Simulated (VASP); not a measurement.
# WS2 in VASP: further runs

WS2 is run at these levels: PBEsol+D3(BJ); tasks: single point, relaxation of cell and atoms.

All numbers are computed with VASP 6.6.1; they aren't measurements. Logs are shortened: lines on timing, memory, paths and dates and some standing lists are left out, and cuts for length are marked.

### Step 1. The cell of the first run

Symmetry: P-3m1, No. 164, trigonal system. The conventional cell has a = 3.115 Å, b = 3.115 Å, c = 12.130 Å, α = 90.00°, β = 90.00°, γ = 120.00°. W (site symmetry 3m) has 6 S at 2.39 Å and 6 W at 3.11 Å within 3.2 Å. S (site symmetry 3m) has 3 W at 2.39 Å and 7 S at 3.11 to 3.15 Å within 3.2 Å. S (site symmetry 3m) has 3 W at 2.39 Å and 7 S at 3.11 to 3.15 Å within 3.2 Å.

### Step 2. Single point, PBEsol+D3(BJ)

Contents of INCAR:

```
SYSTEM = WS2
  PREC = Accurate
  ENCUT = 520
  EDIFF = 1E-7
  ISMEAR = 0
  SIGMA = 0.02
  LREAL = .False.
  LASPH = .True.
  NELM = 60
  ALGO = Normal
  ISIF = 2
  LWAVE = .False.
  LCHARG = .True.
  GGA = PS
  IVDW = 12
  LELF = .True.
  LVHAR = .True.
  NBANDS = 35
```

Contents of KPOINTS:

```
Automatic mesh
0
Gamma
  12 12 4
  0 0 0
```

Contents of POSCAR:

```
WS2
1.0
    3.1147089379      0.0000000000      0.0000000000
   -1.5573544689      2.6974170656      0.0000000000
    0.0000000000      0.0000000000     12.1298009175
W S
2 4
Direct
    0.3333333333      0.6666666667      0.7496487163
    0.6666666667      0.3333333333      0.2503512837
    0.3333333333      0.6666666667      0.1203649434
    0.6666666667      0.3333333333      0.6196633418
    0.3333333333      0.6666666667      0.3803366582
    0.6666666667      0.3333333333      0.8796350566
```

Potentials or basis: VASP PAW PBE potentials, release 64 (W_sv, S).

Started as:

```console
cat potpaw_PBE.64/W_sv/POTCAR potpaw_PBE.64/S/POTCAR > POTCAR
mpirun -np 1 vasp_std > vasp.out
```

OUTCAR:

```text
SYSTEM = WS2
   PREC = Accurate
   ENCUT = 520
   EDIFF = 1E-7
   ISMEAR = 0
   LREAL = .False.
   LASPH = .True.
   NELM = 60
   ISIF = 2
   GGA = PS
   IVDW = 12
 IVDW          = 12

 ion  position               nearest neighbor table
   1  0.333  0.667  0.750-   4 2.39   4 2.39   4 2.39   6 2.39   6 2.39   6 2.39
   2  0.667  0.333  0.250-   5 2.39   5 2.39   5 2.39   3 2.39   3 2.39   3 2.39
   3  0.333  0.667  0.120-   2 2.39   2 2.39   2 2.39
   4  0.667  0.333  0.620-   1 2.39   1 2.39   1 2.39
   5  0.333  0.667  0.380-   2 2.39   2 2.39   2 2.39
   6  0.667  0.333  0.880-   1 2.39   1 2.39   1 2.39

  LATTYP: Found a hexagonal cell.
 ALAT       =     3.1147089379
 C/A-ratio  =     3.8943609690

  Lattice vectors:

 A1 = (   3.1147089379,   0.0000000000,   0.0000000000)
 A2 = (  -1.5573544689,   2.6974170656,   0.0000000000)
 A3 = (   0.0000000000,   0.0000000000,  12.1298009175)

Analysis of symmetry for initial positions (statically):
=====================================================================
 Subroutine PRICEL returns:
 Original cell was already a primitive cell.

 Routine SETGRP: Setting up the symmetry group for a
 hexagonal supercell.

 Subroutine GETGRP returns: Found 12 space group operations
 (whereof 12 operations were pure point group operations)
 out of a pool of 24 trial point group operations.

The static configuration has the point symmetry D_3d.

Analysis of symmetry for dynamics (positions and initial velocities):
=====================================================================
 Subroutine PRICEL returns:
 Original cell was already a primitive cell.

 Routine SETGRP: Setting up the symmetry group for a
 hexagonal supercell.

 Subroutine GETGRP returns: Found 12 space group operations
 (whereof 12 operations were pure point group operations)
 out of a pool of 24 trial point group operations.

The dynamic configuration has the point symmetry D_3d.

 Subroutine INISYM returns: Found 12 space group operations
 (whereof 12 operations are pure point group operations),
 and found     1 'primitive' translations

----------------------------------------------------------------------------------------

                                     Primitive cell

  volume of cell :     101.9106

  direct lattice vectors                    reciprocal lattice vectors
     3.114708938  0.000000000  0.000000000     0.321057287  0.185362511  0.000000000
    -1.557354469  2.697417066  0.000000000     0.000000000  0.370725022  0.000000000
     0.000000000  0.000000000 12.129800918     0.000000000  0.000000000  0.082441584

  length of vectors
     3.114708938  3.114708938 12.129800918     0.370725022  0.370725022  0.082441584

  position of ions in fractional coordinates (direct lattice)
     0.333333333  0.666666667  0.749648716
     0.666666667  0.333333333  0.250351284
     0.333333333  0.666666667  0.120364943
     0.666666667  0.333333333  0.619663342
     0.333333333  0.666666667  0.380336658
     0.666666667  0.333333333  0.879635057

  ion indices of the primitive-cell ions
   primitive index   ion index
                 1           1
                 2           2
                 3           3
                 4           4
                 5           5
                 6           6

----------------------------------------------------------------------------------------

 KPOINTS: Automatic mesh

Automatic generation of k-mesh.
 Grid dimensions read from file:
 generate k-points for:   12   12    4

 Generating k-lattice:

  Cartesian coordinates                     Fractional coordinates (reciprocal lattice)
     0.026754774  0.015446876  0.000000000     0.083333333  0.000000000  0.000000000
     0.000000000  0.030893752  0.000000000     0.000000000  0.083333333  0.000000000
     0.000000000  0.000000000  0.020610396     0.000000000  0.000000000  0.250000000

  Length of vectors
     0.030893752  0.030893752  0.020610396

  Shift w.r.t. Gamma in fractional coordinates (k-lattice)
     0.000000000  0.000000000  0.000000000

 Subroutine IBZKPT returns following result:
 ===========================================

 Found     69 irreducible k-points:

 Following reciprocal coordinates:
            Coordinates               Weight
  0.000000  0.000000  0.000000      1.000000
  0.083333 -0.000000  0.000000      6.000000
  0.166667  0.000000  0.000000      6.000000
  0.250000  0.000000  0.000000      6.000000
  0.333333  0.000000  0.000000      6.000000
  0.416667  0.000000  0.000000      6.000000
[... 16 lines left out ...]
  0.166667  0.000000  0.250000      6.000000
  0.000000  0.166667  0.250000      6.000000
 [... further k-points ...]
   k-points           NKPTS =     69   k-points in BZ     NKDIM =     69   number of bands    NBANDS=     35
   number of dos      NEDOS =    301   number of ions     NIONS =      6
   total plane-waves  NPLWV =  51840
   dimension x,y,z NGX =    24 NGY =   24 NGZ =   90
   dimension x,y,z NGXF=    48 NGYF=   48 NGZF=  180
   ions per type =               2   4
   NGX,Y,Z   is equivalent  to a cutoff of  12.81, 12.81, 12.34 a.u.
   NGXF,Y,Z  is equivalent  to a cutoff of  25.62, 25.62, 24.67 a.u.
 SYSTEM =  WS2
   PREC   = accura    normal or accurate (medium, high low for compatibility)
   ISTART =      0    job   : 0-new  1-cont  2-samecut
   ICHARG =      2    charge: 1-file 2-atom 10-const
   ISPIN  =      1    spin polarized calculation?
   LNONCOLLINEAR =      F non collinear calculations
   LSORBIT =      F    spin-orbit coupling
   LASPH  =      T    aspherical Exc in radial PAW
   ENCUT  =  520.0 eV  38.22 Ry    6.18 a.u.   5.79  5.79 22.55*2*pi/ulx,y,z
   NELM   =     60;   NELMIN=  2; NELMDL= -5     # of ELM steps
   EDIFF  = 0.1E-06   stopping-criterion for ELM
   LREAL  =      F    real-space projection
   EDIFFG = 0.1E-05   stopping-criterion for IOM
   NSW    =      0    number of steps for IOM
   IBRION =     -1    ionic relax: 0-MD 1-quasi-New 2-CG
   NFREE  =      0    steps in history (QN), initial steepest desc. (CG)
   ISIF   =      2    stress and relaxation
   ISYM   =      2    0-nonsym 1-usesym 2-fastsym
   POTIM  = 0.5000    time-step for ionic-motion
   TEBEG  =    0.0;   TEEND  =   0.0 temperature during run
   PSTRESS=    0.0 pullay stress
   NELECT =      52.0000    total number of electrons
   NUPDOWN=      -1.0000    fix difference up-down
   EMIN   =  10.00;   EMAX   =-10.00  energy-range for DOS
   EFERMI =   0.00;   METHOD = LEGACY
   ISMEAR =     0;   SIGMA  =   0.02  broadening in eV -4-tet -1-fermi 0-gaus
   EFERMI_NEDOS =   21; number of points for ismear=-14 and -15
   IALGO  =     38    algorithm
   IMIX   =      4    mixing-type and parameters
     AMIX     =   0.40;   BMIX     =  1.00
     AMIX_MAG =   1.60;   BMIX_MAG =  1.00
  volume/ion in A,a.u.               =      16.99       114.62
  Fermi-wavevector in a.u.,A,eV,Ry     =   1.308186  2.472113 23.284342  1.711351
  Thomas-Fermi vector in A             =   2.438870
   LORBIT       =      0    0 simple, 1 ext, 2 COOP (PROOUT), +10 PAW based schemes
   GGA     = PS    functional components
   LHFCALC =     F    Hartree Fock is set to
   AEXX    =    0.0000 exact exchange contribution
   IVDW    =    12    specifies the selected vdW correction
   LEPSILON=     F    determine dielectric tensor
   LRPA    =     F    only Hartree local field effects (RPA)
 non-spin polarized calculation
 Gauss-broadening in eV      SIGMA  =   0.02
  energy-cutoff  :      520.00
  volume of cell :      101.91
 maximum number of plane-waves:      2766
   NGX = 11   NGY = 11   NGZ = 45

 number of electron      52.0000000 magnetization

 Free energy of the ion-electron system (eV)
  ---------------------------------------------------
  ext. energy  EPLUGINS =         0.00000000
  ---------------------------------------------------
  free energy    TOTEN  =       -50.50641132 eV

  energy without entropy =      -50.50641132  energy(sigma->0) =      -50.50641132

 E-fermi :   8.1984     XC(G=0): -11.3811

 val. band max:        7.9084047495   @ k =   0.0000   0.0000   0.0000
 cond. band min:       8.7719166183   @ k =   0.1667   0.1667   0.0000
 fundamental gap:      0.8635118688
 Fermi energy:         8.1984168718

 k-point     1 :       0.0000    0.0000    0.0000
  band No.  band energies     occupation
      1     -66.5863      2.00000
      2     -66.5863      2.00000
      3     -30.8914      2.00000
      4     -30.8914      2.00000
      5     -30.6597      2.00000
      6     -30.6597      2.00000
[... 27 lines left out ...]
     34      10.5821      0.00000
     35      12.8766      0.00000

 k-point     2 :       0.0833   -0.0000    0.0000
  band No.  band energies     occupation
      1     -66.5847      2.00000
      2     -66.5847      2.00000
      3     -30.8862      2.00000
      4     -30.8861      2.00000
      5     -30.6888      2.00000
      6     -30.6888      2.00000
[... 27 lines left out ...]
     34      10.5866      0.00000
     35      13.4459      0.00000

 k-point     3 :       0.1667    0.0000    0.0000
  band No.  band energies     occupation
      1     -66.5805      2.00000
      2     -66.5805      2.00000
      3     -30.8717      2.00000
      4     -30.8716      2.00000
      5     -30.7674      2.00000
      6     -30.7674      2.00000
[... 27 lines left out ...]
     34      11.1496      0.00000
     35      14.5349      0.00000
[... 723 lines left out ...]
 k-point    23 :       0.1667    0.0000    0.2500
  band No.  band energies     occupation
      1     -66.5805      2.00000
      2     -66.5805      2.00000
      3     -30.8717      2.00000
      4     -30.8717      2.00000
      5     -30.7674      2.00000
      6     -30.7674      2.00000
[... 27 lines left out ...]
     34      11.1314      0.00000
     35      14.5972      0.00000

 k-point    24 :       0.0000    0.1667    0.2500
  band No.  band energies     occupation
      1     -66.5805      2.00000
      2     -66.5805      2.00000
      3     -30.8717      2.00000
      4     -30.8717      2.00000
      5     -30.7674      2.00000
      6     -30.7674      2.00000
[... 27 lines left out ...]
     34      11.1313      0.00000
     35      14.5690      0.00000

 [... further k-points ...]

------------------------ aborting loop because EDIFF is reached ----------------------------------------

 Edisp (eV)   -2.41671

 E8    (eV) :    -1.5671

  FORCE on cell =-STRESS in cart. coord.  units (eV):
  Direction    XX          YY          ZZ          XY          YZ          ZX
  --------------------------------------------------------------------------------------
  -------------------------------------------------------------------------------------
  Total      -0.13370    -0.13370    -1.33983    -0.00000    -0.00000    -0.00000
  in kB      -2.10201    -2.10201   -21.06395    -0.00000    -0.00000    -0.00000
  external pressure =       -8.42 kB  Pullay stress =        0.00 kB

 VOLUME and BASIS-vectors are now :
 -----------------------------------------------------------------------------
  energy-cutoff  :      520.00
  volume of cell :      101.91
      direct lattice vectors                 reciprocal lattice vectors
     3.114708938  0.000000000  0.000000000     0.321057287  0.185362511  0.000000000
    -1.557354469  2.697417066  0.000000000     0.000000000  0.370725022  0.000000000
     0.000000000  0.000000000 12.129800918     0.000000000  0.000000000  0.082441584

 POSITION                                       TOTAL-FORCE (eV/Angst)
 -----------------------------------------------------------------------------------
     -0.00000      1.79828      9.09309        -0.000000     -0.000000      0.002661
      1.55735      0.89914      3.03671        -0.000000      0.000000     -0.002661
     -0.00000      1.79828      1.46000         0.000000     -0.000000     -0.025523
      1.55735      0.89914      7.51639        -0.000000     -0.000000     -0.019465
     -0.00000      1.79828      4.61341         0.000000      0.000000      0.019465
      1.55735      0.89914     10.66980         0.000000      0.000000      0.025523
 -----------------------------------------------------------------------------------
    total drift:                                0.000000      0.000000     -0.000000

  FREE ENERGIE OF THE ION-ELECTRON SYSTEM (eV)
  ---------------------------------------------------
  free  energy   TOTEN  =       -52.9231262829 eV

  energy  without entropy=      -52.9231262829  energy(sigma->0) =      -52.92312628
```

Run time: 3.3 min. Hardware: 1 thread of AMD EPYC 7R13 (Zen 3), shared host; peak memory 0.31 GiB.

What came out:

- Free energy: -52.9231 eV
- Pressure: -0.8 GPa
- Largest force: 0.026 eV/Å
- Band gap on the k mesh: 0.86 eV, indirect (least direct gap 1.97 eV)
- Dispersion energy per atom: -0.403 eV

Forces in eV/Å, atoms in the order of the input:
```
W    0.000  0.000  0.003
W    0.000  0.000 -0.003
S    0.000  0.000 -0.026
S    0.000  0.000 -0.019
S    0.000  0.000  0.019
S    0.000  0.000  0.026
```

Levels at points of the mesh, in eV from the valence-band top:
| k point | band 23 | band 24 | band 25 | band 26 | band 27 | band 28 | band 29 | band 30 |
| --- | --- | --- | --- | --- | --- | --- | --- | --- |
| (0.00, 0.00, 0.00) | -2.10 | -1.44 | -1.43 | 0.00 | 2.41 | 2.41 | 2.42 | 2.42 |
| (0.50, 0.00, 0.00) | -1.90 | -1.79 | -1.63 | -1.58 | 2.50 | 2.55 | 2.62 | 3.07 |
| (0.00, 0.00, 0.50) | -2.13 | -2.13 | -0.34 | -0.33 | 2.40 | 2.40 | 2.40 | 2.40 |
| (0.50, 0.00, 0.50) | -1.77 | -1.76 | -1.67 | -1.66 | 2.52 | 2.52 | 2.88 | 2.88 |

Caveat: the PAW data sets were made with another functional, which shifts forces and pressure a little; spin-orbit coupling is left out, which moves the levels of the heavy elements.

(Continued in part 2 of 2.)
